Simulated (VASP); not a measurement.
# Ti3Ge2 (P-3m1) in VASP: notebook

Runs on Ti3Ge2. Level: PBE. Tasks: single point, relaxation of cell and atoms.

Everything below comes from runs of VASP 6.6.1. Logs are shortened: lines on timing, memory, paths and dates and some standing lists are left out, and cuts for length are marked.

### 1 The cell of the first run

The structure is trigonal, space group P-3m1 (No. 164). The conventional cell has a = 4.254 Å, b = 4.254 Å, c = 5.191 Å, α = 90.00°, β = 90.00°, γ = 120.00°. Ti (site symmetry -3m) has 6 Ge at 2.59 Å and 6 Ti at 3.05 Å within 3.4 Å. Within 3.4 Å of Ti (site symmetry 3m) lie 5 Ge at 2.54 to 2.65 Å and 6 Ti at 2.91 to 3.05 Å. Ge (site symmetry 3m) has 8 Ti at 2.54 to 2.65 Å and 3 Ge at 2.97 Å within 3.4 Å.

The cell was generated, and may not be a known phase.

### 2 Single point, PBE

Input file INCAR:

```
PREC = Accurate
ENCUT = 520
EDIFF = 1E-6
ISMEAR = 0
SIGMA = 0.1
LREAL = F
LASPH = T
NELM = 80
ALGO = Normal
ISIF = 2
LWAVE = F
LCHARG = T
GGA = PE
LELF = T
LVHAR = T
NBANDS = 40
```

Input file KPOINTS:

```
Automatic mesh
0
Gamma
  6 6 4
```

Input file POSCAR:

```
Ti3Ge2
1.0
    4.2540709900      0.0000000000      0.0000000000
   -2.1270354900      3.6841335500      0.0000000000
    0.0000000000      0.0000000000      5.1905879000
Ti Ge
3 2
Direct
    0.0000000000      0.0000000000      0.0000000000
    0.3333333300      0.6666666700      0.3499253400
    0.6666666700      0.3333333300      0.6500746600
    0.3333333300      0.6666666700      0.8395121100
    0.6666666700      0.3333333300      0.1604878900
```

Potentials or basis: VASP PAW PBE potentials, release 64 (Ti_sv, Ge_d).

On the command line:

```bash
cat potpaw_PBE.64/Ti_sv/POTCAR potpaw_PBE.64/Ge_d/POTCAR > POTCAR
mpirun -np 1 vasp_std > vasp.out
```

OUTCAR:

```text
PREC = Accurate
   ENCUT = 520
   EDIFF = 1E-6
   ISMEAR = 0
   LREAL = F
   LASPH = T
   NELM = 80
   ISIF = 2
   GGA = PE

 ion  position               nearest neighbor table
   1  0.000  0.000  0.000-   4 2.59   5 2.59   5 2.59   4 2.59   5 2.59   4 2.59
   2  0.333  0.667  0.350-   4 2.54   5 2.65   5 2.65   5 2.65   4 2.65   3 2.91   3 2.91   3 2.91

   3  0.667  0.333  0.650-   5 2.54   4 2.65   4 2.65   4 2.65   5 2.65   2 2.91   2 2.91   2 2.91

   4  0.333  0.667  0.840-   2 2.54   1 2.59   1 2.59   1 2.59   3 2.65   3 2.65   3 2.65   2 2.65

   5  0.667  0.333  0.160-   3 2.54   1 2.59   1 2.59   1 2.59   2 2.65   2 2.65   2 2.65   3 2.65

  LATTYP: Found a hexagonal cell.
 ALAT       =     4.2540709900
 C/A-ratio  =     1.2201460465

  Lattice vectors:

 A1 = (   4.2540709900,   0.0000000000,   0.0000000000)
 A2 = (  -2.1270354900,   3.6841335500,   0.0000000000)
 A3 = (   0.0000000000,   0.0000000000,   5.1905879000)

Analysis of symmetry for initial positions (statically):
=====================================================================
 Subroutine PRICEL returns:
 Original cell was already a primitive cell.

 Routine SETGRP: Setting up the symmetry group for a
 hexagonal supercell.

 Subroutine GETGRP returns: Found 12 space group operations
 (whereof 12 operations were pure point group operations)
 out of a pool of 24 trial point group operations.

The static configuration has the point symmetry D_3d.

Analysis of symmetry for dynamics (positions and initial velocities):
=====================================================================
 Subroutine PRICEL returns:
 Original cell was already a primitive cell.

 Routine SETGRP: Setting up the symmetry group for a
 hexagonal supercell.

 Subroutine GETGRP returns: Found 12 space group operations
 (whereof 12 operations were pure point group operations)
 out of a pool of 24 trial point group operations.

The dynamic configuration has the point symmetry D_3d.

 Subroutine INISYM returns: Found 12 space group operations
 (whereof 12 operations are pure point group operations),
 and found     1 'primitive' translations

----------------------------------------------------------------------------------------

                                     Primitive cell

  volume of cell :      81.3498

  direct lattice vectors                    reciprocal lattice vectors
     4.254070990  0.000000000  0.000000000     0.235068950  0.135717121  0.000000000
    -2.127035490  3.684133550  0.000000000     0.000000000  0.271434243  0.000000000
     0.000000000  0.000000000  5.190587900     0.000000000  0.000000000  0.192656404

  length of vectors
     4.254070990  4.254070990  5.190587900     0.271434243  0.271434243  0.192656404

  position of ions in fractional coordinates (direct lattice)
     0.000000000  0.000000000  0.000000000
     0.333333330  0.666666670  0.349925340
     0.666666670  0.333333330  0.650074660
     0.333333330  0.666666670  0.839512110
     0.666666670  0.333333330  0.160487890

  ion indices of the primitive-cell ions
   primitive index   ion index
                 1           1
                 2           2
                 3           3
                 4           4
                 5           5

----------------------------------------------------------------------------------------

 KPOINTS: Automatic mesh

Automatic generation of k-mesh.
 Grid dimensions read from file:
 generate k-points for:    6    6    4

 Generating k-lattice:

  Cartesian coordinates                     Fractional coordinates (reciprocal lattice)
     0.039178158  0.022619520  0.000000000     0.166666667  0.000000000  0.000000000
     0.000000000  0.045239040  0.000000000     0.000000000  0.166666667  0.000000000
     0.000000000  0.000000000  0.048164101     0.000000000  0.000000000  0.250000000

  Length of vectors
     0.045239040  0.045239040  0.048164101

  Shift w.r.t. Gamma in fractional coordinates (k-lattice)
     0.000000000  0.000000000  0.000000000

 Subroutine IBZKPT returns following result:
 ===========================================

 Found     24 irreducible k-points:

 Following reciprocal coordinates:
            Coordinates               Weight
  0.000000  0.000000  0.000000      1.000000
  0.166667  0.000000  0.000000      6.000000
  0.333333  0.000000  0.000000      6.000000
  0.500000  0.000000  0.000000      3.000000
  0.166667  0.166667  0.000000      6.000000
  0.333333  0.166667  0.000000     12.000000
[... 16 lines left out ...]
  0.333333  0.166667  0.500000     12.000000
  0.333333  0.333333  0.500000      2.000000
   k-points           NKPTS =     24   k-points in BZ     NKDIM =     24   number of bands    NBANDS=     40
   number of dos      NEDOS =    301   number of ions     NIONS =      5
   total plane-waves  NPLWV =  40960
   dimension x,y,z NGX =    32 NGY =   32 NGZ =   40
   dimension x,y,z NGXF=    64 NGYF=   64 NGZF=   80
   ions per type =               3   2
   NGX,Y,Z   is equivalent  to a cutoff of  12.51, 12.51, 12.81 a.u.
   NGXF,Y,Z  is equivalent  to a cutoff of  25.01, 25.01, 25.62 a.u.
 SYSTEM =  unknown system
   PREC   = accura    normal or accurate (medium, high low for compatibility)
   ISTART =      0    job   : 0-new  1-cont  2-samecut
   ICHARG =      2    charge: 1-file 2-atom 10-const
   ISPIN  =      1    spin polarized calculation?
   LNONCOLLINEAR =      F non collinear calculations
   LSORBIT =      F    spin-orbit coupling
   LASPH  =      T    aspherical Exc in radial PAW
   ENCUT  =  520.0 eV  38.22 Ry    6.18 a.u.   7.91  7.91  9.65*2*pi/ulx,y,z
   NELM   =     80;   NELMIN=  2; NELMDL= -5     # of ELM steps
   EDIFF  = 0.1E-05   stopping-criterion for ELM
   LREAL  =      F    real-space projection
   EDIFFG = 0.1E-04   stopping-criterion for IOM
   NSW    =      0    number of steps for IOM
   IBRION =     -1    ionic relax: 0-MD 1-quasi-New 2-CG
   NFREE  =      0    steps in history (QN), initial steepest desc. (CG)
   ISIF   =      2    stress and relaxation
   ISYM   =      2    0-nonsym 1-usesym 2-fastsym
   POTIM  = 0.5000    time-step for ionic-motion
   TEBEG  =    0.0;   TEEND  =   0.0 temperature during run
   PSTRESS=    0.0 pullay stress
   NELECT =      64.0000    total number of electrons
   NUPDOWN=      -1.0000    fix difference up-down
   EMIN   =  10.00;   EMAX   =-10.00  energy-range for DOS
   EFERMI =   0.00;   METHOD = LEGACY
   ISMEAR =     0;   SIGMA  =   0.10  broadening in eV -4-tet -1-fermi 0-gaus
   EFERMI_NEDOS =   21; number of points for ismear=-14 and -15
   IALGO  =     38    algorithm
   IMIX   =      4    mixing-type and parameters
     AMIX     =   0.40;   BMIX     =  1.00
     AMIX_MAG =   1.60;   BMIX_MAG =  1.00
  volume/ion in A,a.u.               =      16.27       109.80
  Fermi-wavevector in a.u.,A,eV,Ry     =   1.511295  2.855934 31.075882  2.284013
  Thomas-Fermi vector in A             =   2.621371
   LORBIT       =      0    0 simple, 1 ext, 2 COOP (PROOUT), +10 PAW based schemes
   GGA     = PE    functional components
   LHFCALC =     F    Hartree Fock is set to
   AEXX    =    0.0000 exact exchange contribution
   IVDW    =     0    specifies the selected vdW correction
   LEPSILON=     F    determine dielectric tensor
   LRPA    =     F    only Hartree local field effects (RPA)
 non-spin polarized calculation
 Gauss-broadening in eV      SIGMA  =   0.10
  energy-cutoff  :      520.00
  volume of cell :       81.35
 maximum number of plane-waves:      2208
   NGX = 15   NGY = 15   NGZ = 19

 number of electron      63.9999998 magnetization

 Free energy of the ion-electron system (eV)
  ---------------------------------------------------
  ext. energy  EPLUGINS =         0.00000000
  ---------------------------------------------------
  free energy    TOTEN  =       -33.63479899 eV

  energy without entropy =      -33.60673089  energy(sigma->0) =      -33.62076494

 E-fermi :   8.7247     XC(G=0): -11.7705

 val. band max:        8.7135488055   @ k =   0.1667   0.1667   0.0000
 cond. band min:       8.7400444320   @ k =   0.3333   0.1667   0.0000
 fundamental gap:      0.0264956265
 Fermi energy:         8.7247273238

 k-point     1 :       0.0000    0.0000    0.0000
  band No.  band energies     occupation
      1     -48.0979      2.00000
      2     -48.0460      2.00000
      3     -48.0104      2.00000
      4     -24.4355      2.00000
      5     -24.4199      2.00000
      6     -24.4199      2.00000
[... 32 lines left out ...]
     39      11.0508      0.00000
     40      11.0797      0.00000

 k-point     2 :       0.1667    0.0000    0.0000
  band No.  band energies     occupation
      1     -48.0928      2.00000
      2     -48.0471      2.00000
      3     -48.0140      2.00000
      4     -24.4907      2.00000
      5     -24.4614      2.00000
      6     -24.4598      2.00000
[... 32 lines left out ...]
     39      10.8608      0.00000
     40      10.8655      0.00000

 k-point     3 :       0.3333    0.0000    0.0000
  band No.  band energies     occupation
      1     -48.0805      2.00000
      2     -48.0497      2.00000
      3     -48.0230      2.00000
      4     -24.5041      2.00000
      5     -24.4904      2.00000
      6     -24.4902      2.00000
[... 32 lines left out ...]
     39      10.6044      0.00000
     40      10.9717      0.00000

 k-point     4 :       0.5000    0.0000    0.0000
  band No.  band energies     occupation
      1     -48.0720      2.00000
      2     -48.0518      2.00000
      3     -48.0291      2.00000
      4     -24.5016      2.00000
      5     -24.5002      2.00000
      6     -24.4612      2.00000
[... 32 lines left out ...]
     39      10.2832      0.00000
     40      10.7326      0.00000
[... 772 lines left out ...]
     39      10.7738      0.00000
     40      11.1931      0.00000

 k-point    23 :       0.3333    0.1667    0.5000
  band No.  band energies     occupation
      1     -48.0723      2.00000
      2     -48.0508      2.00000
      3     -48.0296      2.00000
      4     -24.5353      2.00000
      5     -24.4965      2.00000
      6     -24.4909      2.00000
[... 32 lines left out ...]
     39      10.6879      0.00000
     40      11.0408      0.00000

 k-point    24 :       0.3333    0.3333    0.5000
  band No.  band energies     occupation
      1     -48.0701      2.00000
      2     -48.0412      2.00000
      3     -48.0412      2.00000
      4     -24.5294      2.00000
      5     -24.5294      2.00000
      6     -24.5202      2.00000
[... 32 lines left out ...]
     39      10.6432      0.00000
     40      10.6432      0.00000

------------------------ aborting loop because EDIFF is reached ----------------------------------------

  FORCE on cell =-STRESS in cart. coord.  units (eV):
  Direction    XX          YY          ZZ          XY          YZ          ZX
  --------------------------------------------------------------------------------------
  -------------------------------------------------------------------------------------
  Total        4.8788479      4.8788479      5.5834094      0.0000000      0.0000000      0.0000000
  in kB       96.0884556     96.0884558    109.9647292      0.0000001      0.0000000      0.0000000
  external PRESSURE =     100.7138802 kB  Pullay stress =       0.0000000 kB

 VOLUME and BASIS-vectors are now :
 -----------------------------------------------------------------------------
  energy-cutoff  :      520.00
  volume of cell :       81.35
      direct lattice vectors                 reciprocal lattice vectors
     4.254070990  0.000000000  0.000000000     0.235068950  0.135717121  0.000000000
    -2.127035490  3.684133550  0.000000000     0.000000000  0.271434243  0.000000000
     0.000000000  0.000000000  5.190587900     0.000000000  0.000000000  0.192656404

 POSITION                                       TOTAL-FORCE (eV/Angst)
 -----------------------------------------------------------------------------------
      0.00000      0.00000      0.00000         0.000000      0.000000     -0.000000
     -0.00000      2.45609      1.81632        -0.000000      0.000000     -0.502282
      2.12704      1.22804      3.37427         0.000000      0.000000      0.502282
     -0.00000      2.45609      4.35756        -0.000000      0.000000     -1.271170
      2.12704      1.22804      0.83303         0.000000      0.000000      1.271170
 -----------------------------------------------------------------------------------
    total drift:                               -0.000000      0.000000     -0.000000

  FREE ENERGIE OF THE ION-ELECTRON SYSTEM (eV)
  ---------------------------------------------------
  free  energy   TOTEN  =       -33.6347989914 eV

  energy  without entropy=      -33.6067308923  energy(sigma->0) =      -33.62076494
```

It took 51 s on 1 thread of AMD EPYC 9R45 (Zen 5), shared host; peak memory 0.19 GiB.

Results:

* Free energy: -33.6348 eV
* Pressure: 10.1 GPa
* Largest force: 1.271 eV/Å
* Band gap on the k mesh: zero (bands 32 and 33 overlap by 0.39 eV)

Forces in eV/Å, atoms in the order of the input:
```
Ti   0.000  0.000  0.000
Ti   0.000  0.000 -0.502
Ti   0.000  0.000  0.502
Ge   0.000  0.000 -1.271
Ge   0.000  0.000  1.271
```

Caveat: the cell stands under pressure; forces of over 1 eV/Å act on the atoms, so gaps and moduli don't describe the material at rest.

### 3 Single point, PBE

This run uses another cell than the first one, of 18.08 Å³/atom.

Input file INCAR:

```
SYSTEM = Ti3Ge2
ALGO = Normal
EDIFF = 1E-6
ENCUT = 520
GGA = PE
ISIF = 2
ISMEAR = 0
LASPH = .TRUE.
LCHARG = .FALSE.
LREAL = .FALSE.
LWAVE = .FALSE.
NBANDS = 40
NELM = 100
PREC = Accurate
SIGMA = 0.1
```

Input file KPOINTS:

```
k-points
0
G
  6 6 4
  0 0 0
```

Input file POSCAR:

```
Ti3Ge2
1.0
    4.4550667726     -0.0000000030      0.0000000000
   -2.2275333837      3.8582010021      0.0000000000
    0.0000000000      0.0000000000      5.2602027408
Ti Ge
3 2
Direct
    0.0000000000      0.0000000000      0.0000000000
    0.3333333333      0.6666666667      0.2683401938
    0.6666666667      0.3333333333      0.7316598062
    0.3333333333      0.6666666667      0.7643314317
    0.6666666667      0.3333333333      0.2356685683
```

Potentials or basis: VASP PAW PBE potentials, release 64 (Ti_sv, Ge_d).

On the command line:

```bash
cat potpaw_PBE.64/Ti_sv/POTCAR potpaw_PBE.64/Ge_d/POTCAR > POTCAR
mpirun -np 1 vasp_std > vasp.out
```

Run time: 61 s. Hardware: 1 thread of AMD EPYC 9R45 (Zen 5), shared host; peak memory 0.22 GiB.

Results (log left out):

| Property | Result |
| --- | --- |
| Free energy | -34.3395 eV |
| Pressure | -0.2 GPa |
| Largest force | 0.007 eV/Å |
| Band gap on the k mesh | zero (bands 32 and 33 overlap by 0.65 eV) |

Forces on the atoms (eV/Å):
```
Ti   0.000  0.000  0.000
Ti   0.000  0.000 -0.004
Ti   0.000  0.000  0.004
Ge   0.000  0.000  0.007
Ge   0.000  0.000 -0.007
```

Levels at points of the mesh, in eV from the Fermi level:
| k point | band 28 | band 29 | band 30 | band 31 | band 32 | band 33 | band 34 | band 35 | band 36 | band 37 |
| --- | --- | --- | --- | --- | --- | --- | --- | --- | --- | --- |
| (0.00, 0.00, 0.00) | -1.77 | -1.77 | -1.03 | -1.03 | 0.13 | 1.18 | 1.18 | 1.24 | 1.24 | 2.18 |
| (0.50, 0.00, 0.00) | -2.22 | -1.84 | -0.95 | -0.78 | -0.41 | -0.22 | 0.83 | 0.86 | 0.94 | 1.23 |
| (0.00, 0.00, 0.50) | -2.11 | -2.11 | -2.05 | -0.70 | -0.70 | 1.14 | 1.14 | 1.38 | 2.09 | 2.09 |
| (0.50, 0.00, 0.50) | -1.99 | -1.88 | -1.84 | -0.47 | -0.36 | 0.38 | 0.78 | 0.85 | 0.95 | 1.42 |

(Continued in part 2 of 2.)

The gap in the log of VASP goes by the Fermi energy; the results here count the filled bands.